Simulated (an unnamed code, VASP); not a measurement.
# Two plane-wave programs on CsB4Cl

File POSCAR:

```
CsB4Cl
1.0
    0.0000000000      5.5003040000      0.0000000000
    5.5003040000      0.0000000000      0.0000000000
    2.7501520000      2.7501520000     -7.0874640000
B Cl Cs
8 2 2
Direct
    0.6692000000      0.4387000000      0.1230000000
    0.1887000000      0.4578000000      0.6230000000
    0.2078000000      0.4383000000      0.1230000000
    0.1883000000      0.9192000000      0.6230000000
    0.0808000000      0.8113000000      0.3770000000
    0.5613000000      0.7922000000      0.8770000000
    0.5422000000      0.8117000000      0.3770000000
    0.5617000000      0.3308000000      0.8770000000
    0.5000000000      0.5000000000      0.0000000000
    0.2500000000      0.7500000000      0.5000000000
    0.0000000000      0.0000000000      0.0000000000
    0.7500000000      0.2500000000      0.5000000000
```

Contents of INCAR.step1:

```
SYSTEM = CsB4Cl
PREC     = Accurate       ! precision mode
ENCUT    = 520            ! plane-wave cutoff, eV
ISMEAR   = -1             ! smearing method
SIGMA    = 0.0401         ! smearing width, eV
LREAL    = .FALSE.        ! projectors in reciprocal space
LASPH    = .TRUE.         ! aspherical terms in the spheres
NELM     = 100            ! most SCF steps
NBANDS   = 40             ! bands
GGA      = PE             ! functional
ALGO     = Normal         ! electronic algorithm
EDIFF    = 1E-4           ! SCF threshold, eV
LWAVE    = .TRUE.         ! write WAVECAR
LCHARG   = .FALSE.        ! write CHGCAR
```

INCAR.step2

```
SYSTEM = CsB4Cl
PREC     = Accurate       ! precision mode
ENCUT    = 520            ! plane-wave cutoff, eV
EDIFF    = 1E-6           ! SCF threshold, eV
ISMEAR   = -1             ! smearing method
SIGMA    = 0.0401         ! smearing width, eV
LREAL    = .FALSE.        ! projectors in reciprocal space
LASPH    = .TRUE.         ! aspherical terms in the spheres
NELM     = 100            ! most SCF steps
ALGO     = Normal         ! electronic algorithm
ISIF     = 2              ! what is computed and relaxed
LWAVE    = .FALSE.        ! write WAVECAR
LCHARG   = .TRUE.         ! write CHGCAR
METAGGA  = R2SCAN         ! meta-GGA
LMIXTAU  = .TRUE.       
LELF     = .TRUE.         ! ELF
LVHAR    = .TRUE.       
NBANDS   = 40             ! bands
ISTART   = 1
```

Contents of KPOINTS:

```
Automatic mesh
0
G
  6 6 6
  0 0 0
```

Input for the unnamed code:

```yaml
crystal:
  lattice:
    - [0.0, 5.500304, 0.0]
    - [5.500304, 0.0, 0.0]
    - [2.750152, 2.750152, -7.087464]
  atoms:
    - { symbol: B, position: [0.6692, 0.4387, 0.123] }
    - { symbol: B, position: [0.1887, 0.4578, 0.623] }
    - { symbol: B, position: [0.2078, 0.4383, 0.123] }
    - { symbol: B, position: [0.1883, 0.9192, 0.623] }
    - { symbol: B, position: [0.0808, 0.8113, 0.377] }
    - { symbol: B, position: [0.5613, 0.7922, 0.877] }
    - { symbol: B, position: [0.5422, 0.8117, 0.377] }
    - { symbol: B, position: [0.5617, 0.3308, 0.877] }
    - { symbol: Cl, position: [0.5, 0.5, 0.0] }
    - { symbol: Cl, position: [0.25, 0.75, 0.5] }
    - { symbol: Cs, position: [0.0, 0.0, 0.0] }
    - { symbol: Cs, position: [0.75, 0.25, 0.5] }
  symmetry: { tolerance: 0.0003 }
kpoints:
  mp_grid: { grid: [6, 6, 6], shift: [0, 0, 0] }
  band_path:
    path:
      - [0.0, 0.0, 0.0]
      - [0.5, 0.5, 0.5]
      - [0.5, 0.5, 0.75]
      - [0.5, 0.0, 0.5]
      - [0.0, 0.0, 0.0]
      - [0.0, 0.0, 0.5]
      - [0.42471618, 0.0, 0.71235809]
      - [0.57528382, 0.0, 0.28764191]
      - [0.0, 0.0, 0.0]
      - [0.5, 0.5, 0.5]
      - [0.57528382, 0.42471618, 0.5]
    npoints: 6
magnetization:
  spin_polarized: false
scf:
  occupations: { method: fermi_dirac, width: 0.0401 }
  lower_state_search: "off"
  max_iter: 200
hamiltonian:
  pseudopotentials: { kind: paw }
  xc: r2scan
basis:
  ecutwfc: 500
  fft_grid_basis: typed
output:
  forces: true
  stress: true
  eigenvalues: true
  bader: true
  populations: true
  elf: true
  write_potential: true
  volumetric_format: npy
  dos:
    e_range: [-12, 8]
    de: 0.05
    projected: { site_lists: { B: [B], Cl: [Cl], Cs: [Cs] } }
checkpoint:
  read: saved_state
```

Alike in both runs: task single point; functional r2SCAN; k mesh 6 × 6 × 6; occupations fermi-dirac, width 0.0401 eV; no spin polarisation.

```csv
,VASP,unnamed code
version,VASP 6.6.1,unnamed code
potentials or method,"VASP PAW PBE potentials, release 64 (B, Cl, Cs_sv)",PAW plane waves
plane-wave cutoff (eV),520,500
valence electrons in the cell,56,56
```

```csv
,VASP,unnamed code,unnamed code less VASP
pressure (GPa),27.6,27.3,-0.31
"traceless stress, the component that is largest in VASP (GPa)",3.52,3.54,+0.018
rms of the force components (eV/Å),4.288,4.241,-0.0468
```

VASP's potentials were made for PBE, not for r2SCAN. Atom by atom the forces differ by 0.047 eV/Å (rms over components). The unnamed code's warnings: structure snapped to symmetry.

Neither program's run includes spin-orbit coupling.
